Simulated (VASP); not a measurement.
# W (Im-3m) in VASP: relaxation of cell and atoms with PBE

Aim: the relaxation of cell and atoms of W with PBE.

Everything below comes from runs of VASP 6.6.1. Logs are shortened: lines on timing, memory, paths and dates and some standing lists are left out, and cuts for length are marked.

**1. The cell of the first run**

The structure is cubic, space group Im-3m (No. 229). The conventional cell has a = 3.196 Å, b = 3.196 Å, c = 3.196 Å, α = 90.00°, β = 90.00°, γ = 90.00°. W (site symmetry m-3m) has 14 W at 2.77 to 3.20 Å within 3.6 Å.

**2. Relaxation of cell and atoms, PBE**

File INCAR:

```
  PREC = Accurate
  ENCUT = 500
  EDIFF = 1E-7
  ISMEAR = 0
  SIGMA = 0.1
  LREAL = F
  LASPH = T
  NELM = 120
  ALGO = Normal
  ISIF = 3
  LWAVE = F
  LCHARG = F
  GGA = PE
  IBRION = 2
  NSW = 50
  EDIFFG = -0.003
  GGA_COMPAT = F
  NELMIN = 4
```

File KPOINTS:

```
regular mesh
0
Gamma
  18 18 18
```

File POSCAR:

```
W
1.0
   -1.5981448117      1.5981448117      1.5981448117
    1.5981448117     -1.5981448117      1.5981448117
    1.5981448117      1.5981448117     -1.5981448117
W
1
Direct
    0.0000000000      0.0000000000      0.0000000000
```

Potentials or basis: VASP PAW PBE potentials, release 64 (W_sv).

Launch:

```bash
> cat potpaw_PBE.64/W_sv/POTCAR > POTCAR
> mpirun -np 1 vasp_std > vasp.out
```

OUTCAR:

```text
PREC = Accurate
   ENCUT = 500
   EDIFF = 1E-7
   ISMEAR = 0
   LREAL = F
   LASPH = T
   NELM = 120
   ISIF = 3
   GGA = PE
   IBRION = 2
   NSW = 50
   EDIFFG = -0.003
   NELMIN = 4

 ion  position               nearest neighbor table
   1  0.000  0.000  0.000-

  LATTYP: Found a body centered cubic cell.
 ALAT       =     3.1962896234

  Lattice vectors:

 A1 = (  -1.5981448117,   1.5981448117,   1.5981448117)
 A2 = (   1.5981448117,  -1.5981448117,   1.5981448117)
 A3 = (   1.5981448117,   1.5981448117,  -1.5981448117)

Analysis of symmetry for initial positions (statically):
=====================================================================
 Subroutine PRICEL returns:
 Original cell was already a primitive cell.

 Routine SETGRP: Setting up the symmetry group for a
 body centered cubic supercell.

 Subroutine GETGRP returns: Found 48 space group operations
 (whereof 48 operations were pure point group operations)
 out of a pool of 48 trial point group operations.

The static configuration has the point symmetry O_h .

Analysis of symmetry for dynamics (positions and initial velocities):
=====================================================================
 Subroutine PRICEL returns:
 Original cell was already a primitive cell.

 Routine SETGRP: Setting up the symmetry group for a
 body centered cubic supercell.

 Subroutine GETGRP returns: Found 48 space group operations
 (whereof 48 operations were pure point group operations)
 out of a pool of 48 trial point group operations.

The dynamic configuration has the point symmetry O_h .

 Subroutine INISYM returns: Found 48 space group operations
 (whereof 48 operations are pure point group operations),
 and found     1 'primitive' translations

----------------------------------------------------------------------------------------

                                     Primitive cell

  volume of cell :      16.3271

  direct lattice vectors                    reciprocal lattice vectors
    -1.598144812  1.598144812  1.598144812     0.000000000  0.312862762  0.312862762
     1.598144812 -1.598144812  1.598144812     0.312862762  0.000000000  0.312862762
     1.598144812  1.598144812 -1.598144812     0.312862762  0.312862762  0.000000000

  length of vectors
     2.768068012  2.768068012  2.768068012     0.442454761  0.442454761  0.442454761

  position of ions in fractional coordinates (direct lattice)
     0.000000000  0.000000000  0.000000000

  ion indices of the primitive-cell ions
   primitive index   ion index
                 1           1

----------------------------------------------------------------------------------------

 KPOINTS: regular mesh

Automatic generation of k-mesh.
 Grid dimensions read from file:
 generate k-points for:   18   18   18

 Generating k-lattice:

  Cartesian coordinates                     Fractional coordinates (reciprocal lattice)
     0.000000000  0.017381265  0.017381265     0.055555556  0.000000000  0.000000000
     0.017381265  0.000000000  0.017381265     0.000000000  0.055555556  0.000000000
     0.017381265  0.017381265  0.000000000     0.000000000  0.000000000  0.055555556

  Length of vectors
     0.024580820  0.024580820  0.024580820

  Shift w.r.t. Gamma in fractional coordinates (k-lattice)
     0.000000000  0.000000000  0.000000000

 Subroutine IBZKPT returns following result:
 ===========================================

 Found    195 irreducible k-points:

 Following reciprocal coordinates:
            Coordinates               Weight
  0.000000  0.000000  0.000000      1.000000
  0.055556  0.000000  0.000000     12.000000
  0.111111  0.000000  0.000000     12.000000
  0.166667  0.000000  0.000000     12.000000
  0.222222  0.000000  0.000000     12.000000
  0.277778  0.000000  0.000000     12.000000
[... 16 lines left out ...]
  0.333333  0.111111  0.000000     48.000000
  0.388889  0.111111 -0.000000     48.000000
 [... further k-points ...]
   k-points           NKPTS =    195   k-points in BZ     NKDIM =    195   number of bands    NBANDS=     11
   number of dos      NEDOS =    301   number of ions     NIONS =      1
   total plane-waves  NPLWV =   8000
   dimension x,y,z NGX =    20 NGY =   20 NGZ =   20
   dimension x,y,z NGXF=    40 NGYF=   40 NGZF=   40
   ions per type =               1
   NGX,Y,Z   is equivalent  to a cutoff of  12.01, 12.01, 12.01 a.u.
   NGXF,Y,Z  is equivalent  to a cutoff of  24.02, 24.02, 24.02 a.u.
 SYSTEM =  unknown system
   PREC   = accura    normal or accurate (medium, high low for compatibility)
   ISTART =      0    job   : 0-new  1-cont  2-samecut
   ICHARG =      2    charge: 1-file 2-atom 10-const
   ISPIN  =      1    spin polarized calculation?
   LNONCOLLINEAR =      F non collinear calculations
   LSORBIT =      F    spin-orbit coupling
   LASPH  =      T    aspherical Exc in radial PAW
   ENCUT  =  500.0 eV  36.75 Ry    6.06 a.u.   5.05  5.05  5.05*2*pi/ulx,y,z
   NELM   =    120;   NELMIN=  4; NELMDL= -5     # of ELM steps
   EDIFF  = 0.1E-06   stopping-criterion for ELM
   LREAL  =      F    real-space projection
   EDIFFG = -.3E-02   stopping-criterion for IOM
   NSW    =     50    number of steps for IOM
   IBRION =      2    ionic relax: 0-MD 1-quasi-New 2-CG
   NFREE  =      1    steps in history (QN), initial steepest desc. (CG)
   ISIF   =      3    stress and relaxation
   ISYM   =      2    0-nonsym 1-usesym 2-fastsym
   POTIM  = 0.5000    time-step for ionic-motion
   TEBEG  =    0.0;   TEEND  =   0.0 temperature during run
   PSTRESS=    0.0 pullay stress
   NELECT =      14.0000    total number of electrons
   NUPDOWN=      -1.0000    fix difference up-down
   EMIN   =  10.00;   EMAX   =-10.00  energy-range for DOS
   EFERMI =   0.00;   METHOD = LEGACY
   ISMEAR =     0;   SIGMA  =   0.10  broadening in eV -4-tet -1-fermi 0-gaus
   EFERMI_NEDOS =   21; number of points for ismear=-14 and -15
   IALGO  =     38    algorithm
   IMIX   =      4    mixing-type and parameters
     AMIX     =   0.40;   BMIX     =  1.00
     AMIX_MAG =   1.60;   BMIX_MAG =  1.00
  volume/ion in A,a.u.               =      16.33       110.18
  Fermi-wavevector in a.u.,A,eV,Ry     =   1.555302  2.939095 32.912005  2.418964
  Thomas-Fermi vector in A             =   2.659263
   LORBIT       =      0    0 simple, 1 ext, 2 COOP (PROOUT), +10 PAW based schemes
   GGA     = PE    functional components
   LHFCALC =     F    Hartree Fock is set to
   AEXX    =    0.0000 exact exchange contribution
   IVDW    =     0    specifies the selected vdW correction
   LEPSILON=     F    determine dielectric tensor
   LRPA    =     F    only Hartree local field effects (RPA)
 conjugate gradient relaxation of ions
 non-spin polarized calculation
 Gauss-broadening in eV      SIGMA  =   0.10
  energy-cutoff  :      500.00
  volume of cell :       16.33
 maximum number of plane-waves:       430
   NGX =  9   NGY =  9   NGZ =  9

--------------------------------------- Ionic step        1  -------------------------------------------

 number of electron      13.9999998 magnetization

 Free energy of the ion-electron system (eV)
  ---------------------------------------------------
  ext. energy  EPLUGINS =         0.00000000
  ---------------------------------------------------
  free energy    TOTEN  =       -12.94958084 eV

  energy without entropy =      -12.94592748  energy(sigma->0) =      -12.94775416

------------------------ aborting loop because EDIFF is reached ----------------------------------------

  FORCE on cell =-STRESS in cart. coord.  units (eV):
  Direction    XX          YY          ZZ          XY          YZ          ZX
  --------------------------------------------------------------------------------------
  -------------------------------------------------------------------------------------
  Total       -0.3165202     -0.3165202     -0.3165202     -0.0000000      0.0000000      0.0000000
  in kB      -31.0601560    -31.0601560    -31.0601560     -0.0000000      0.0000000      0.0000000
  external PRESSURE =     -31.0601560 kB  Pullay stress =       0.0000000 kB
[... 90 lines left out ...]
  energy  without entropy=      -12.9476545592  energy(sigma->0) =      -12.94944609

--------------------------------------- Ionic step        4  -------------------------------------------

 number of electron      14.0000000 magnetization

 Free energy of the ion-electron system (eV)
  ---------------------------------------------------
  ext. energy  EPLUGINS =         0.00000000
  ---------------------------------------------------
  free energy    TOTEN  =       -12.95123790 eV

  energy without entropy =      -12.94765615  energy(sigma->0) =      -12.94944702

 E-fermi :  11.1677     XC(G=0): -13.5322

 val. band max:       11.1635181816   @ k =  -0.2778   0.3333   0.2222
 cond. band min:      11.1799225669   @ k =   0.5000   0.5000   0.2222
 fundamental gap:      0.0164043853
 Fermi energy:        11.1676933362

 k-point     1 :       0.0000    0.0000    0.0000
  band No.  band energies     occupation
      1     -63.0349      2.00000
      2     -26.6247      2.00000
      3     -26.6247      2.00000
      4     -26.6247      2.00000
      5       1.6376      2.00000
      6       9.9741      2.00000
      7       9.9741      2.00000
      8       9.9741      2.00000
      9      13.3873      0.00000
     10      13.3873      0.00000
     11      25.6417      0.00000
[... 309 lines left out ...]
 k-point    24 :       0.3889    0.1111   -0.0000
  band No.  band energies     occupation
      1     -62.9117      2.00000
      2     -27.7590      2.00000
      3     -27.0516      2.00000
      4     -26.6843      2.00000
      5       5.4431      2.00000
      6       7.8409      2.00000
      7      10.5534      2.00000
      8      13.1530      0.00000
      9      14.4443      0.00000
     10      17.4315      0.00000
     11      21.8232      0.00000

 [... further k-points ...]

------------------------ aborting loop because EDIFF is reached ----------------------------------------

  FORCE on cell =-STRESS in cart. coord.  units (eV):
  Direction    XX          YY          ZZ          XY          YZ          ZX
  --------------------------------------------------------------------------------------
  -------------------------------------------------------------------------------------
  Total        0.0023327      0.0023327      0.0023327      0.0000000     -0.0000000      0.0000000
  in kB        0.2313053      0.2313053      0.2313053      0.0000000     -0.0000000      0.0000000
  external PRESSURE =       0.2313053 kB  Pullay stress =       0.0000000 kB
[... 16 lines left out ...]
  FREE ENERGIE OF THE ION-ELECTRON SYSTEM (eV)
  ---------------------------------------------------
  free  energy   TOTEN  =       -12.9512378972 eV

  energy  without entropy=      -12.9476561458  energy(sigma->0) =      -12.94944702

 reached required accuracy - stopping structural energy minimisation
```

Run time: 54 s. Hardware: 1 thread of Intel Xeon 8481C, shared host; peak memory 0.16 GiB.

What came out:

```yaml
Free_energy: -12.9512 eV
Relaxed_volume: 16.16 Å³/atom
Relaxed_cell: a = 2.758 Å, b = 2.758 Å, c = 2.758 Å, α = 109.47°, β = 109.47°, γ = 109.47°
Space_group_after_relaxing_to_0.1_Å: Im-3m (No. 229)
Energy_gained_by_relaxing: 1.7 meV/atom
Ionic_steps: 4
Pressure_after_relaxing: 0.0 GPa
Band_gap_on_the_k_mesh: zero (bands 7 and 8 overlap by 6.23 eV)
```

The path:
```csv
step,energy change (eV),largest force (eV/Å),pressure (GPa),volume (Å³)
1,0.0000,0.0000,-3.11,16.33
2,0.0187,0.0000,11.88,15.59
3,-0.0017,0.0000,-0.05,16.16
4,-0.0017,0.0000,0.02,16.16
```

Final structure:
```
W
1.0
    -1.59259    1.59259    1.59259
     1.59259   -1.59259    1.59259
     1.59259    1.59259   -1.59259
W
1
Direct
  0.00000 0.00000 0.00000
```

Levels at points of the mesh, in eV from the Fermi level:
```
           k point  band 5  band 6  band 7  band 8  band 9  band 10
(0.00, 0.00, 0.00)   -9.53   -1.19   -1.19   -1.19    2.22     2.22
(0.50, 0.00, 0.00)   -6.15   -3.47    0.61    2.10    3.06     5.99
(0.50, 0.50, 0.50)   -5.68   -5.68    5.03    5.03    5.03     8.10
```

Caveat: spin-orbit coupling is left out, which moves the levels of the heavy elements.
